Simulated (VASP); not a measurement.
# CdSiSb2 (P1) in VASP: notebook

The runs below take CdSiSb2 through single point, with PBE.

All numbers are computed with VASP 6.6.1; they aren't measurements. Logs are shortened: lines on timing, memory, paths and dates and some standing lists are left out, and cuts for length are marked.

## (1) The cell of the first run

The typed cell holds 16 atoms: a = 8.698 Å, b = 8.698 Å, c = 6.466 Å, α = 90.00°, β = 90.00°, γ = 90.00°.

## (2) Single point, PBE

INCAR reads:

```
SYSTEM = CdSiSb2
PREC     = Accurate       ! precision mode
ENCUT    = 520            ! plane-wave cutoff, eV
EDIFF    = 1E-6           ! SCF threshold, eV
ISMEAR   = -1             ! smearing method
SIGMA    = 0.19           ! smearing width, eV
LREAL    = Auto         
LASPH    = .True.         ! aspherical terms in the spheres
NELM     = 100            ! most SCF steps
ALGO     = Normal         ! electronic algorithm
ISIF     = 2              ! what is computed and relaxed
LWAVE    = .False.        ! write WAVECAR
LCHARG   = .False.        ! write CHGCAR
GGA      = PE             ! functional
NBANDS   = 66             ! bands
```

KPOINTS reads:

```
Automatic mesh
0
Gamma
  2 2 2
  0 0 0
```

POSCAR reads:

```
CdSiSb2
1.0
    8.6979290000      0.0000000000      0.0000000000
    0.0000000000      8.6979290000      0.0000000000
    0.0000000000      0.0000000000      6.4661250000
Cd Sb Si
4 8 4
Direct
    0.0014780530     -0.0018589483      0.0059598291
   -0.0017829532      0.4982108960      0.0015039920
    0.5042298000      0.0002010823      0.0041791645
    0.5072977717      0.4952560546     -0.0073770612
    0.0033457390      0.2541475103      0.2741017224
    0.2403896376     -0.0037728521      0.7394072957
    0.0013546903      0.7589439969      0.2651156605
    0.2477342595      0.4923484659      0.7229731872
    0.5046434617      0.2616321655      0.2747637882
    0.7523707080      0.0004413694      0.7394405459
    0.4875236392      0.7508729952      0.2689301552
    0.7559774286      0.4972572207      0.7222119894
    0.2654150201      0.2327102233      0.4856557830
    0.2704346058      0.7775742938      0.4826674399
    0.7398921054      0.2336502172      0.5195222796
    0.7462502856      0.7505560232      0.4674221423
```

Potentials or basis: VASP PAW PBE potentials, release 64 (Cd, Sb, Si).

Launch:

```
$ cat potpaw_PBE.64/Cd/POTCAR potpaw_PBE.64/Sb/POTCAR potpaw_PBE.64/Si/POTCAR > POTCAR
$ mpirun -np 1 vasp_std > vasp.out
```

OUTCAR:

```text
SYSTEM = CdSiSb2
   PREC = Accurate
   ENCUT = 520
   EDIFF = 1E-6
   ISMEAR = -1
   LREAL = Auto
   LASPH = .True.
   NELM = 100
   ISIF = 2
   GGA = PE

 ion  position               nearest neighbor table
   1  0.001  0.998  0.006-   7 2.67   6 2.70  10 2.77   5 2.82
   2  0.998  0.498  0.002-   5 2.76  12 2.78   8 2.82   7 2.84
   3  0.504  0.000  0.004-  10 2.75  11 2.77   6 2.86   9 2.87
   4  0.507  0.495  0.993-   9 2.73  12 2.78   8 2.85  11 2.86
   5  0.003  0.254  0.274-  13 2.66   2 2.76  15 2.79   1 2.82
   6  0.240  0.996  0.739-  14 2.54  13 2.64   1 2.70   3 2.86
[... 8 lines left out ...]
  15  0.740  0.234  0.520-  10 2.48   9 2.60  12 2.64   5 2.79
  16  0.746  0.751  0.467-   7 2.58  11 2.59  12 2.75  10 2.80

  LATTYP: Found a simple tetragonal cell.
 ALAT       =     8.6979290000
 C/A-ratio  =     0.7434097243

  Lattice vectors:

 A1 = (   8.6979290000,   0.0000000000,   0.0000000000)
 A2 = (   0.0000000000,   8.6979290000,   0.0000000000)
 A3 = (   0.0000000000,   0.0000000000,   6.4661250000)

Analysis of symmetry for initial positions (statically):
=====================================================================
 Subroutine PRICEL returns:
 Original cell was already a primitive cell.

 Routine SETGRP: Setting up the symmetry group for a
 simple tetragonal supercell.

 Subroutine GETGRP returns: Found  1 space group operations
 (whereof  1 operations were pure point group operations)
 out of a pool of 16 trial point group operations.

The static configuration has the point symmetry C_1 .

Analysis of symmetry for dynamics (positions and initial velocities):
=====================================================================
 Subroutine PRICEL returns:
 Original cell was already a primitive cell.

 Routine SETGRP: Setting up the symmetry group for a
 simple tetragonal supercell.

 Subroutine GETGRP returns: Found  1 space group operations
 (whereof  1 operations were pure point group operations)
 out of a pool of 16 trial point group operations.

The dynamic configuration has the point symmetry C_1 .

 Subroutine INISYM returns: Found  1 space group operations
 (whereof  1 operations are pure point group operations),
 and found     1 'primitive' translations

----------------------------------------------------------------------------------------

                                     Primitive cell

  volume of cell :     489.1880

  direct lattice vectors                    reciprocal lattice vectors
     8.697929000  0.000000000  0.000000000     0.114969897  0.000000000  0.000000000
     0.000000000  8.697929000  0.000000000     0.000000000  0.114969897  0.000000000
     0.000000000  0.000000000  6.466125000     0.000000000  0.000000000  0.154652129

  length of vectors
     8.697929000  8.697929000  6.466125000     0.114969897  0.114969897  0.154652129

  position of ions in fractional coordinates (direct lattice)
     0.001478053  0.998141052  0.005959829
     0.998217047  0.498210896  0.001503992
     0.504229800  0.000201082  0.004179165
     0.507297772  0.495256055  0.992622939
     0.003345739  0.254147510  0.274101722
     0.240389638  0.996227148  0.739407296
[... 8 lines left out ...]
     0.739892105  0.233650217  0.519522280
     0.746250286  0.750556023  0.467422142

  ion indices of the primitive-cell ions
   primitive index   ion index
                 1           1
                 2           2
                 3           3
                 4           4
                 5           5
                 6           6
[... 8 lines left out ...]
                15          15
                16          16

----------------------------------------------------------------------------------------

 KPOINTS: Automatic mesh

Automatic generation of k-mesh.
 Grid dimensions read from file:
 generate k-points for:    2    2    2

 Generating k-lattice:

  Cartesian coordinates                     Fractional coordinates (reciprocal lattice)
     0.057484948  0.000000000  0.000000000     0.500000000  0.000000000  0.000000000
     0.000000000  0.057484948  0.000000000     0.000000000  0.500000000  0.000000000
     0.000000000  0.000000000  0.077326065     0.000000000  0.000000000  0.500000000

  Length of vectors
     0.057484948  0.057484948  0.077326065

  Shift w.r.t. Gamma in fractional coordinates (k-lattice)
     0.000000000  0.000000000  0.000000000

 Subroutine IBZKPT returns following result:
 ===========================================

 Found      8 irreducible k-points:

 Following reciprocal coordinates:
            Coordinates               Weight
  0.000000  0.000000  0.000000      1.000000
  0.500000  0.000000  0.000000      1.000000
  0.000000  0.500000  0.000000      1.000000
  0.500000  0.500000  0.000000      1.000000
  0.000000  0.000000  0.500000      1.000000
  0.500000  0.000000  0.500000      1.000000
  0.000000  0.500000  0.500000      1.000000
  0.500000  0.500000  0.500000      1.000000
   k-points           NKPTS =      8   k-points in BZ     NKDIM =      8   number of bands    NBANDS=     66
   number of dos      NEDOS =    301   number of ions     NIONS =     16
   total plane-waves  NPLWV = 235200
   dimension x,y,z NGX =    70 NGY =   70 NGZ =   48
   dimension x,y,z NGXF=   140 NGYF=  140 NGZF=   96
   ions per type =               4   8   4
   NGX,Y,Z   is equivalent  to a cutoff of  13.38, 13.38, 12.34 a.u.
   NGXF,Y,Z  is equivalent  to a cutoff of  26.76, 26.76, 24.68 a.u.
 SYSTEM =  CdSiSb2
   PREC   = accura    normal or accurate (medium, high low for compatibility)
   ISTART =      0    job   : 0-new  1-cont  2-samecut
   ICHARG =      2    charge: 1-file 2-atom 10-const
   ISPIN  =      1    spin polarized calculation?
   LNONCOLLINEAR =      F non collinear calculations
   LSORBIT =      F    spin-orbit coupling
   LASPH  =      T    aspherical Exc in radial PAW
   ENCUT  =  520.0 eV  38.22 Ry    6.18 a.u.  16.17 16.17 12.02*2*pi/ulx,y,z
   NELM   =    100;   NELMIN=  2; NELMDL= -5     # of ELM steps
   EDIFF  = 0.1E-05   stopping-criterion for ELM
   LREAL  =      T    real-space projection
   EDIFFG = 0.1E-04   stopping-criterion for IOM
   NSW    =      0    number of steps for IOM
[... 5 lines left out ...]
   TEBEG  =    0.0;   TEEND  =   0.0 temperature during run
   PSTRESS=    0.0 pullay stress
   NELECT =     104.0000    total number of electrons
   NUPDOWN=      -1.0000    fix difference up-down
   EMIN   =  10.00;   EMAX   =-10.00  energy-range for DOS
   EFERMI =   0.00;   METHOD = LEGACY
   ISMEAR =    -1;   SIGMA  =   0.19  broadening in eV -4-tet -1-fermi 0-gaus
   EFERMI_NEDOS =   21; number of points for ismear=-14 and -15
   IALGO  =     38    algorithm
   IMIX   =      4    mixing-type and parameters
     AMIX     =   0.40;   BMIX     =  1.00
     AMIX_MAG =   1.60;   BMIX_MAG =  1.00
  volume/ion in A,a.u.               =      30.57       206.33
  Fermi-wavevector in a.u.,A,eV,Ry     =   0.977074  1.846402 12.989116  0.954673
  Thomas-Fermi vector in A             =   2.107743
   LORBIT       =      0    0 simple, 1 ext, 2 COOP (PROOUT), +10 PAW based schemes
   GGA     = PE    functional components
   LHFCALC =     F    Hartree Fock is set to
   AEXX    =    0.0000 exact exchange contribution
   IVDW    =     0    specifies the selected vdW correction
   LEPSILON=     F    determine dielectric tensor
   LRPA    =     F    only Hartree local field effects (RPA)
 non-spin polarized calculation
  energy-cutoff  :      520.00
  volume of cell :      489.19
 maximum number of plane-waves:     13216
 NGX is ok and might be reduce to    70
   NGX = 33   NGY = 33   NGZ = 25

 number of electron     104.0000006 magnetization

 Free energy of the ion-electron system (eV)
  ---------------------------------------------------
  ext. energy  EPLUGINS =         0.00000000
  ---------------------------------------------------
  free energy    TOTEN  =       -54.86438649 eV

  energy without entropy =      -54.20311282  energy(sigma->0) =      -54.53374965

 E-fermi :   4.3271     XC(G=0):  -8.8199

 val. band max:        4.2614645016   @ k =   0.0000   0.5000   0.0000
 cond. band min:       4.3793240245   @ k =   0.0000   0.0000   0.0000
 fundamental gap:      0.1178595229
 Fermi energy:         4.3270598680

 k-point     1 :       0.0000    0.0000    0.0000
  band No.  band energies     occupation
      1      -7.3361      2.00000
      2      -6.5900      2.00000
      3      -6.3387      2.00000
      4      -5.8188      2.00000
      5      -5.7125      2.00000
      6      -5.5873      2.00000
[... 56 lines left out ...]
     63       7.0033      0.00000
     64       7.2963      0.00000

 k-point     2 :       0.5000    0.0000    0.0000
  band No.  band energies     occupation
      1      -7.0920      2.00000
      2      -6.8477      2.00000
      3      -6.3716      2.00000
      4      -5.9742      2.00000
      5      -5.7313      2.00000
      6      -5.6260      2.00000
[... 56 lines left out ...]
     63       6.9091      0.00000
     64       7.0508      0.00000

 k-point     3 :       0.0000    0.5000    0.0000
  band No.  band energies     occupation
      1      -7.1169      2.00000
      2      -6.9270      2.00000
      3      -6.1721      2.00000
      4      -5.8709      2.00000
      5      -5.7573      2.00000
      6      -5.6517      2.00000
[... 56 lines left out ...]
     63       7.0034      0.00000
     64       7.0693      0.00000

 k-point     4 :       0.5000    0.5000    0.0000
  band No.  band energies     occupation
      1      -6.9023      2.00000
      2      -6.7185      2.00000
      3      -6.5680      2.00000
      4      -6.3628      2.00000
      5      -5.7066      2.00000
      6      -5.5954      2.00000
[... 56 lines left out ...]
     63       7.3889      0.00000
     64       7.4262      0.00000

 k-point     5 :       0.0000    0.0000    0.5000
  band No.  band energies     occupation
      1      -7.1511      2.00000
      2      -6.5973      2.00000
      3      -6.3511      2.00000
      4      -5.8860      2.00000
      5      -5.7385      2.00000
      6      -5.5974      2.00000
[... 56 lines left out ...]
     63       7.3620      0.00000
     64       7.4957      0.00000

 k-point     6 :       0.5000    0.0000    0.5000
  band No.  band energies     occupation
      1      -6.9572      2.00000
      2      -6.7027      2.00000
      3      -6.3712      2.00000
      4      -6.0071      2.00000
      5      -5.8296      2.00000
      6      -5.6432      2.00000
[... 56 lines left out ...]
     63       7.0632      0.00000
     64       7.2129      0.00000

 k-point     7 :       0.0000    0.5000    0.5000
  band No.  band energies     occupation
      1      -6.9814      2.00000
      2      -6.8112      2.00000
      3      -6.1833      2.00000
      4      -5.9013      2.00000
      5      -5.8322      2.00000
      6      -5.6835      2.00000
[... 56 lines left out ...]
     63       7.0308      0.00000
     64       7.0992      0.00000

 k-point     8 :       0.5000    0.5000    0.5000
  band No.  band energies     occupation
      1      -6.8070      2.00000
      2      -6.6266      2.00000
      3      -6.4514      2.00000
      4      -6.2776      2.00000
      5      -5.7885      2.00000
      6      -5.6514      2.00000
[... 56 lines left out ...]
     63       7.3520      0.00000
     64       7.3924      0.00000
 [bands above 64 left out]

------------------------ aborting loop because EDIFF is reached ----------------------------------------

  FORCE on cell =-STRESS in cart. coord.  units (eV):
  Direction    XX          YY          ZZ          XY          YZ          ZX
  --------------------------------------------------------------------------------------
  -------------------------------------------------------------------------------------
  Total       11.6675244      4.6951255      6.7786535     -0.5135592     -2.5982276     -3.8278960
  in kB       38.2132070     15.3773667     22.2012897     -1.6819974     -8.5096551    -12.5370367
  external PRESSURE =      25.2639544 kB  Pullay stress =       0.0000000 kB

 VOLUME and BASIS-vectors are now :
 -----------------------------------------------------------------------------
  energy-cutoff  :      520.00
  volume of cell :      489.19
      direct lattice vectors                 reciprocal lattice vectors
     8.697929000  0.000000000  0.000000000     0.114969897  0.000000000  0.000000000
     0.000000000  8.697929000  0.000000000     0.000000000  0.114969897  0.000000000
     0.000000000  0.000000000  6.466125000     0.000000000  0.000000000  0.154652129

 POSITION                                       TOTAL-FORCE (eV/Angst)
 -----------------------------------------------------------------------------------
      0.01286      8.68176      0.03854        -0.353484      0.605377      0.065444
      8.68242      4.33340      0.00973         0.211554      0.238260      0.002715
      4.38576      0.00175      0.02702        -0.263727      0.322949     -0.010018
      4.41244      4.30770      6.41842        -0.311415      0.377895     -0.336406
      0.02910      2.21056      1.77238        -0.274032     -0.353828      0.303448
      2.09089      8.66511      4.78110         0.910567      0.478738     -0.186302
[... 8 lines left out ...]
      6.43553      2.03227      3.35930         0.734504      1.044306     -0.806903
      6.49083      6.52828      3.02241         0.097843      0.124990      1.161548
 -----------------------------------------------------------------------------------
    total drift:                               -0.019150      0.004994      0.005142

  FREE ENERGIE OF THE ION-ELECTRON SYSTEM (eV)
  ---------------------------------------------------
  free  energy   TOTEN  =       -54.8643864857 eV

  energy  without entropy=      -54.2031128216  energy(sigma->0) =      -54.53374965
```

Run time: 3.1 min. Hardware: 1 thread of Intel Xeon 6975P-C (Granite Rapids), shared host; peak memory 0.59 GiB.

What came out:

```
Free energy            : -54.8644 eV
Pressure               : 2.5 GPa
Largest force          : 3.154 eV/Å
Band gap on the k mesh : zero (bands 52 and 53 overlap by 0.26 eV)
```

Forces on the atoms (eV/Å):
```
Cd  -0.353  0.605  0.065
Cd   0.212  0.238  0.003
Cd  -0.264  0.323 -0.010
Cd  -0.311  0.378 -0.336
Sb  -0.274 -0.354  0.303
Sb   0.911  0.479 -0.186
Sb   0.532 -0.639  0.261
Sb   0.286  0.305 -0.428
Sb   0.570 -0.692 -0.442
Sb  -0.149 -1.237 -0.125
Sb   1.738 -0.243 -1.593
Sb  -0.144  0.283 -0.278
Si  -1.102  0.603  0.893
Si  -2.482 -1.219  1.518
Si   0.735  1.044 -0.807
Si   0.098  0.125  1.162
```

Caveat: the k points lie up to 0.49 Å⁻¹ apart; the atoms stand as in a frame of molecular dynamics; spin-orbit coupling is left out, which moves the levels of the heavy elements; forces of over 1 eV/Å act on the atoms, so gaps and moduli don't describe the material at rest.

(Continued in part 2 of 2.)
